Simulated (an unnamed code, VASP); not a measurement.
**AlAu2: VASP beside the unnamed code**

Contents of INCAR:

```
ALGO = Fast
EDIFF = 1E-6
ENCUT = 520
GGA = CA
ISIF = 2
ISMEAR = 0
LASPH = T
LCHARG = F
LREAL = F
LWAVE = F
NBANDS = 20
NELM = 80
PREC = Accurate
SIGMA = 0.15
```

KPOINTS

```
k-points
0
Gamma
  16 16 16
```

File POSCAR:

```
AlAu2
1.0
   -1.6027500000      1.6027500000      4.4441500000
    1.6027500000     -1.6027500000      4.4441500000
    1.6027500000      1.6027500000     -4.4441500000
Al Au
1 2
Direct
    0.0000000000      0.0000000000      0.0000000000
    0.6570428093      0.6570428093      0.0000000000
    0.3429571907      0.3429571907      0.0000000000
```

Input for the unnamed code:

```yaml
crystal:
  lattice:
    - [-1.60275, 1.60275, 4.44415]
    - [1.60275, -1.60275, 4.44415]
    - [1.60275, 1.60275, -4.44415]
  atoms:
    - { symbol: Al, position: [0.0, 0.0, 0.0] }
    - { symbol: Au, position: [0.6570428093, 0.6570428093, 0.0] }
    - { symbol: Au, position: [0.3429571907, 0.3429571907, 0.0] }
basis:
  ecutwfc: 420
kpoints:
  mp_grid: { grid: [16, 16, 16] }
hamiltonian:
  xc: lda
scf:
  occupations: { method: gaussian, width: 0.15 }
output:
  forces: true
  stress: true
  eigenvalues: true
```

Alike in both runs: task single point; functional LDA; k mesh 16 × 16 × 16; occupations gaussian, width 0.15 eV; no spin polarisation.

|  | VASP | unnamed code |
| --- | --- | --- |
| version | VASP 6.6.1 | unnamed code |
| potentials or method | VASP PAW LDA potentials, release 64 (Al, Au) | scalar-relativistic, plane waves, PAW |
| plane-wave cutoff (eV) | 520 | 420 |
| valence electrons in the cell | 25 | 41 |

|  | VASP | unnamed code | unnamed code less VASP |
| --- | --- | --- | --- |
| gap on the k mesh at the Fermi level (eV) | none | none | - |
| pressure (GPa) | 6.1 | 5.6 | -0.41 |
| traceless stress, the component that is largest in VASP (GPa) | -3.56 | -3.65 | -0.091 |
| rms of the force components (eV/Å) | 0.205 | 0.212 | +0.0066 |

LDA's correlation is that of Perdew and Zunger in VASP and of Perdew and Wang (1992) in the unnamed code. Atom by atom the forces differ by 0.007 eV/Å (rms over components). A gap of «none» marks a metal or a gap that the smearing closes. VASP's potentials hold 25 valence electrons a cell and the unnamed code's 41, so a difference there can come from the potentials and not from the codes.

Neither program's run includes spin-orbit coupling.

Cost of the runs:

- unnamed code: 8.7 s of wall time on 2 threads of an Arm Neoverse V1, started by `dft run input.yaml --threads 2 --pin off --max-ram 4096MiB --backend cpu --events-out ev --progress --plain --runs-dir out`.

Each run was timed once on a host shared with other jobs, which can slow it. A time includes anything else that the run computed. The unnamed code was a development build.
